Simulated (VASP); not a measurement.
# InSb (F-43m) in VASP: further runs

Runs on InSb. Level: PBEsol. Tasks: single point.

Everything below comes from runs of VASP 6.6.1. Logs are shortened: lines on timing, memory, paths and dates and some standing lists are left out, and cuts for length are marked.

## Step 1: The cell of the first run

Symmetry: F-43m, No. 216, cubic system. The conventional cell has a = 6.520 Å, b = 6.520 Å, c = 6.520 Å, α = 90.00°, β = 90.00°, γ = 90.00°. In (site symmetry -43m) has 4 Sb at 2.82 Å within 3.7 Å. Within 3.7 Å of Sb (site symmetry -43m) lie 4 In at 2.82 Å.

## Step 2: Single point, PBEsol

INCAR reads:

```
SYSTEM = InSb
PREC = Accurate
ENCUT = 500
EDIFF = 1E-6
ISMEAR = 0
SIGMA = 0.01
LREAL = .False.
LASPH = .True.
NELM = 120
ALGO = Normal
ISIF = 2
LWAVE = .False.
LCHARG = .False.
GGA = PS
NBANDS = 16
GGA_COMPAT = .False.
```

KPOINTS reads:

```
regular mesh
0
Gamma
  10 10 10
  0 0 0
```

POSCAR reads:

```
InSb
1.0
    0.0000000000      3.2598110565      3.2598110565
    3.2598110565      0.0000000000      3.2598110565
    3.2598110565      3.2598110565      0.0000000000
In Sb
1 1
Direct
    0.0000000000      0.0000000000      0.0000000000
    0.2500000000      0.2500000000      0.2500000000
```

Potentials or basis: VASP PAW PBE potentials, release 64 (In_d, Sb).

Run with:

```console
$ cat potpaw_PBE.64/In_d/POTCAR potpaw_PBE.64/Sb/POTCAR > POTCAR
$ mpirun -np 1 vasp_std > vasp.out
```

OUTCAR:

```text
SYSTEM = InSb
   PREC = Accurate
   ENCUT = 500
   EDIFF = 1E-6
   ISMEAR = 0
   LREAL = .False.
   LASPH = .True.
   NELM = 120
   ISIF = 2
   GGA = PS

 ion  position               nearest neighbor table
   1  0.000  0.000  0.000-   2 2.82   2 2.82   2 2.82   2 2.82
   2  0.250  0.250  0.250-   1 2.82   1 2.82   1 2.82   1 2.82

  LATTYP: Found a face centered cubic cell.
 ALAT       =     6.5196221130

  Lattice vectors:

 A1 = (   0.0000000000,   3.2598110565,   3.2598110565)
 A2 = (   3.2598110565,   0.0000000000,   3.2598110565)
 A3 = (   3.2598110565,   3.2598110565,   0.0000000000)

Analysis of symmetry for initial positions (statically):
=====================================================================
 Subroutine PRICEL returns:
 Original cell was already a primitive cell.

 Routine SETGRP: Setting up the symmetry group for a
 face centered cubic supercell.

 Subroutine GETGRP returns: Found 24 space group operations
 (whereof 24 operations were pure point group operations)
 out of a pool of 48 trial point group operations.

The static configuration has the point symmetry T_d .

Analysis of symmetry for dynamics (positions and initial velocities):
=====================================================================
 Subroutine PRICEL returns:
 Original cell was already a primitive cell.

 Routine SETGRP: Setting up the symmetry group for a
 face centered cubic supercell.

 Subroutine GETGRP returns: Found 24 space group operations
 (whereof 24 operations were pure point group operations)
 out of a pool of 48 trial point group operations.

The dynamic configuration has the point symmetry T_d .

 Subroutine INISYM returns: Found 24 space group operations
 (whereof 24 operations are pure point group operations),
 and found     1 'primitive' translations

----------------------------------------------------------------------------------------

                                     Primitive cell

  volume of cell :      69.2799

  direct lattice vectors                    reciprocal lattice vectors
     0.000000000  3.259811056  3.259811056    -0.153383123  0.153383123  0.153383123
     3.259811056  0.000000000  3.259811056     0.153383123 -0.153383123  0.153383123
     3.259811056  3.259811056  0.000000000     0.153383123  0.153383123 -0.153383123

  length of vectors
     4.610069007  4.610069007  4.610069007     0.265667362  0.265667362  0.265667362

[... 73 lines left out ...]
   ICHARG =      2    charge: 1-file 2-atom 10-const
   ISPIN  =      1    spin polarized calculation?
   LNONCOLLINEAR =      F non collinear calculations
   LSORBIT =      F    spin-orbit coupling
   LASPH  =      T    aspherical Exc in radial PAW
   ENCUT  =  500.0 eV  36.75 Ry    6.06 a.u.   8.41  8.41  8.41*2*pi/ulx,y,z
   NELM   =    120;   NELMIN=  2; NELMDL= -5     # of ELM steps
   EDIFF  = 0.1E-05   stopping-criterion for ELM
   LREAL  =      F    real-space projection
   EDIFFG = 0.1E-04   stopping-criterion for IOM
   NSW    =      0    number of steps for IOM
   IBRION =     -1    ionic relax: 0-MD 1-quasi-New 2-CG
   NFREE  =      0    steps in history (QN), initial steepest desc. (CG)
   ISIF   =      2    stress and relaxation
   ISYM   =      2    0-nonsym 1-usesym 2-fastsym
   POTIM  = 0.5000    time-step for ionic-motion
   TEBEG  =    0.0;   TEEND  =   0.0 temperature during run
   PSTRESS=    0.0 pullay stress
   NELECT =      18.0000    total number of electrons
   NUPDOWN=      -1.0000    fix difference up-down
   EMIN   =  10.00;   EMAX   =-10.00  energy-range for DOS
   EFERMI =   0.00;   METHOD = LEGACY
   ISMEAR =     0;   SIGMA  =   0.01  broadening in eV -4-tet -1-fermi 0-gaus
   EFERMI_NEDOS =   21; number of points for ismear=-14 and -15
   IALGO  =     38    algorithm
   IMIX   =      4    mixing-type and parameters
     AMIX     =   0.40;   BMIX     =  1.00
     AMIX_MAG =   1.60;   BMIX_MAG =  1.00
  volume/ion in A,a.u.               =      34.64       233.76
  Fermi-wavevector in a.u.,A,eV,Ry     =   1.044632  1.974068 14.847434  1.091256
  Thomas-Fermi vector in A             =   2.179393
   LORBIT       =      0    0 simple, 1 ext, 2 COOP (PROOUT), +10 PAW based schemes
   GGA     = PS    functional components
   LHFCALC =     F    Hartree Fock is set to
   AEXX    =    0.0000 exact exchange contribution
   IVDW    =     0    specifies the selected vdW correction
   LEPSILON=     F    determine dielectric tensor
   LRPA    =     F    only Hartree local field effects (RPA)
 non-spin polarized calculation
 Gauss-broadening in eV      SIGMA  =   0.01
  energy-cutoff  :      500.00
  volume of cell :       69.28
 maximum number of plane-waves:      1807
 NGX is ok and might be reduce to    36

 number of electron      17.9999994 magnetization

 Free energy of the ion-electron system (eV)
  ---------------------------------------------------
  ext. energy  EPLUGINS =         0.00000000
  ---------------------------------------------------
  free energy    TOTEN  =        -7.69958105 eV

  energy without entropy =       -7.69956562  energy(sigma->0) =       -7.69957333

 E-fermi :   4.7691     XC(G=0):  -8.7894

 val. band max:        4.7660548125   @ k =   0.0000   0.0000   0.0000
 cond. band min:       5.2055101228   @ k =   0.5000   0.0000   0.0000
 fundamental gap:      0.4394553103
 Fermi energy:         4.7691004256

 k-point     1 :       0.0000    0.0000    0.0000
  band No.  band energies     occupation
      1      -9.7352      2.00000
      2      -9.7352      2.00000
      3      -9.7352      2.00000
      4      -9.6538      2.00000
      5      -9.6538      2.00000
      6      -5.8651      2.00000
[... 433 lines left out ...]
      3      -9.7030      2.00000
      4      -9.6667      2.00000
      5      -9.6473      2.00000
      6      -4.5341      2.00000
[... 8 lines left out ...]
     15      14.3359      0.00000
     16      14.6707      0.00000

 [... further k-points ...]
[... 5 lines left out ...]
  --------------------------------------------------------------------------------------
  -------------------------------------------------------------------------------------
  Total        0.0042773      0.0042773      0.0042773      0.0000000      0.0000000     -0.0000000
  in kB        0.0989176      0.0989176      0.0989176      0.0000000      0.0000000     -0.0000000
  external PRESSURE =       0.0989176 kB  Pullay stress =       0.0000000 kB

 VOLUME and BASIS-vectors are now :
 -----------------------------------------------------------------------------
  energy-cutoff  :      500.00
  volume of cell :       69.28
      direct lattice vectors                 reciprocal lattice vectors
     0.000000000  3.259811056  3.259811056    -0.153383123  0.153383123  0.153383123
     3.259811056  0.000000000  3.259811056     0.153383123 -0.153383123  0.153383123
     3.259811056  3.259811056  0.000000000     0.153383123  0.153383123 -0.153383123

 POSITION                                       TOTAL-FORCE (eV/Angst)
 -----------------------------------------------------------------------------------
      0.00000      0.00000      0.00000        -0.000000     -0.000000     -0.000000
      1.62991      1.62991      1.62991         0.000000      0.000000      0.000000
 -----------------------------------------------------------------------------------
    total drift:                                0.000000      0.000000      0.000000

  FREE ENERGIE OF THE ION-ELECTRON SYSTEM (eV)
  ---------------------------------------------------
  free  energy   TOTEN  =        -7.6995810463 eV

  energy  without entropy=       -7.6995656201  energy(sigma->0) =       -7.69957333
```

Wall time 57 s (1 thread of Intel Xeon 8481C, shared host); peak memory 0.23 GiB.

What came out:

* Free energy: -7.6996 eV
* Pressure: 0.0 GPa
* Band gap on the k mesh: zero (filled and empty bands touch)

Caveat: semilocal functionals underestimate gaps, and a narrow one can read as zero; the PAW data sets were made with another functional, which shifts forces and pressure a little; spin-orbit coupling is left out, which moves the levels of the heavy elements.

## Step 3: Single point, PBEsol

INCAR is that of step 2.

KPOINTS is that of step 2.

POSCAR reads:

```
InSb
1.0
    0.0000000000      3.2598110544      3.2598110544
    3.2598110544      0.0000000000      3.2598110544
    3.2598110544      3.2598110544      0.0000000000
In Sb
1 1
Direct
    0.0000000000      0.0000000000      0.0000000000
    0.2500000000      0.2500000000      0.2500000000
```

Potentials or basis: VASP PAW PBE potentials, release 64 (In_d, Sb).

Run with:

```console
$ cat potpaw_PBE.64/In_d/POTCAR potpaw_PBE.64/Sb/POTCAR > POTCAR
$ mpirun -np 1 vasp_std > vasp.out
```

OUTCAR:

```text
SYSTEM = InSb
   PREC = Accurate
   ENCUT = 500
   EDIFF = 1E-6
   ISMEAR = 0
   LREAL = .False.
   LASPH = .True.
   NELM = 120
   ISIF = 2
   GGA = PS

 ion  position               nearest neighbor table
   1  0.000  0.000  0.000-   2 2.82   2 2.82   2 2.82   2 2.82
   2  0.250  0.250  0.250-   1 2.82   1 2.82   1 2.82   1 2.82

  LATTYP: Found a face centered cubic cell.
 ALAT       =     6.5196221088

  Lattice vectors:

 A1 = (   0.0000000000,   3.2598110544,   3.2598110544)
 A2 = (   3.2598110544,   0.0000000000,   3.2598110544)
 A3 = (   3.2598110544,   3.2598110544,   0.0000000000)

Analysis of symmetry for initial positions (statically):
=====================================================================
 Subroutine PRICEL returns:
 Original cell was already a primitive cell.

 Routine SETGRP: Setting up the symmetry group for a
 face centered cubic supercell.

 Subroutine GETGRP returns: Found 24 space group operations
 (whereof 24 operations were pure point group operations)
 out of a pool of 48 trial point group operations.

[... 157 lines left out ...]
  ext. energy  EPLUGINS =         0.00000000
  ---------------------------------------------------
  free energy    TOTEN  =        -7.69958103 eV

  energy without entropy =       -7.69956560  energy(sigma->0) =       -7.69957332

 E-fermi :   4.7691     XC(G=0):  -8.7894

 val. band max:        4.7660548238   @ k =   0.0000   0.0000   0.0000
 cond. band min:       5.2055101253   @ k =   0.5000   0.0000   0.0000
 fundamental gap:      0.4394553015
 Fermi energy:         4.7691004369

 k-point     1 :       0.0000    0.0000    0.0000
  band No.  band energies     occupation
      1      -9.7352      2.00000
      2      -9.7352      2.00000
      3      -9.7352      2.00000
      4      -9.6538      2.00000
      5      -9.6538      2.00000
      6      -5.8651      2.00000
[... 433 lines left out ...]
      3      -9.7030      2.00000
      4      -9.6667      2.00000
      5      -9.6473      2.00000
      6      -4.5341      2.00000
[... 8 lines left out ...]
     15      14.3359      0.00000
     16      14.6707      0.00000

 [... further k-points ...]
[... 5 lines left out ...]
  --------------------------------------------------------------------------------------
  -------------------------------------------------------------------------------------
  Total        0.0042769      0.0042769      0.0042769     -0.0000000      0.0000000     -0.0000000
  in kB        0.0989080      0.0989080      0.0989080     -0.0000000      0.0000000     -0.0000000
  external PRESSURE =       0.0989080 kB  Pullay stress =       0.0000000 kB

 VOLUME and BASIS-vectors are now :
 -----------------------------------------------------------------------------
  energy-cutoff  :      500.00
  volume of cell :       69.28
      direct lattice vectors                 reciprocal lattice vectors
     0.000000000  3.259811054  3.259811054    -0.153383123  0.153383123  0.153383123
     3.259811054  0.000000000  3.259811054     0.153383123 -0.153383123  0.153383123
     3.259811054  3.259811054  0.000000000     0.153383123  0.153383123 -0.153383123

 POSITION                                       TOTAL-FORCE (eV/Angst)
 -----------------------------------------------------------------------------------
      0.00000      0.00000      0.00000        -0.000000     -0.000000     -0.000000
      1.62991      1.62991      1.62991         0.000000      0.000000      0.000000
 -----------------------------------------------------------------------------------
    total drift:                                0.000000      0.000000      0.000000

  FREE ENERGIE OF THE ION-ELECTRON SYSTEM (eV)
  ---------------------------------------------------
  free  energy   TOTEN  =        -7.6995810305 eV

  energy  without entropy=       -7.6995656043  energy(sigma->0) =       -7.69957332
```

OSZICAR:

```text
N       E                     dE             d eps       ncg     rms          rms(c)
DAV:   1     0.111922305277E+03    0.11192E+03   -0.77347E+03  1512   0.108E+03
DAV:   2    -0.710358421069E+00   -0.11263E+03   -0.10906E+03  1744   0.278E+02
DAV:   3    -0.764008379865E+01   -0.69297E+01   -0.69091E+01  1920   0.715E+01
DAV:   4    -0.783003921877E+01   -0.18996E+00   -0.18993E+00  1936   0.136E+01
DAV:   5    -0.784076230876E+01   -0.10723E-01   -0.10723E-01  2232   0.267E+00    0.394E+00
DAV:   6    -0.772221069801E+01    0.11855E+00   -0.17324E-01  2200   0.674E+00    0.223E+00
DAV:   7    -0.769994036640E+01    0.22270E-01   -0.65618E-02  2088   0.263E+00    0.596E-01
DAV:   8    -0.769917432118E+01    0.76605E-03   -0.75479E-03  1976   0.997E-01    0.245E-01
DAV:   9    -0.769957793972E+01   -0.40362E-03   -0.80764E-04  1816   0.256E-01    0.774E-02
DAV:  10    -0.769956009514E+01    0.17845E-04   -0.42846E-05  2064   0.471E-02    0.350E-02
DAV:  11    -0.769958049030E+01   -0.20395E-04   -0.34129E-05  1744   0.489E-02    0.227E-02
DAV:  12    -0.769958103048E+01   -0.54019E-06   -0.11407E-06  1432   0.973E-03
   1 F= -.76995810E+01 E0= -.76995733E+01  d E =-.154262E-04
```

stdout:

```text
POSCAR found type information on POSCAR InSb
 POSCAR found :  2 types and       2 ions
 scaLAPACK will be used
 -----------------------------------------------------------------------------
|                                                                             |
|                                                                             |
|     You enforced a specific xc type in the INCAR file but a different       |
|     I HOPE YOU KNOW WHAT YOU ARE DOING!                                     |
|                                                                             |
 -----------------------------------------------------------------------------

 LDA part: xc-table for (Slater+PW92), standard interpolation
 POSCAR, INCAR and KPOINTS ok, starting setup
 FFT: planning ... GRIDC
 FFT: planning ... GRID_SOFT
 FFT: planning ... GRID
 WAVECAR not read
 entering main loop
```

Run time: 30 s. Hardware: 1 thread of Intel Xeon 8481C, shared host; peak memory 0.23 GiB.

Results:

```
Free energy            : -7.6996 eV
Pressure               : 0.0 GPa
Band gap on the k mesh : zero (filled and empty bands touch)
```

Caveat: semilocal functionals underestimate gaps, and a narrow one can read as zero; the PAW data sets were made with another functional, which shifts forces and pressure a little; spin-orbit coupling is left out, which moves the levels of the heavy elements.

The gap in the log of VASP goes by the Fermi energy; the results here count the filled bands.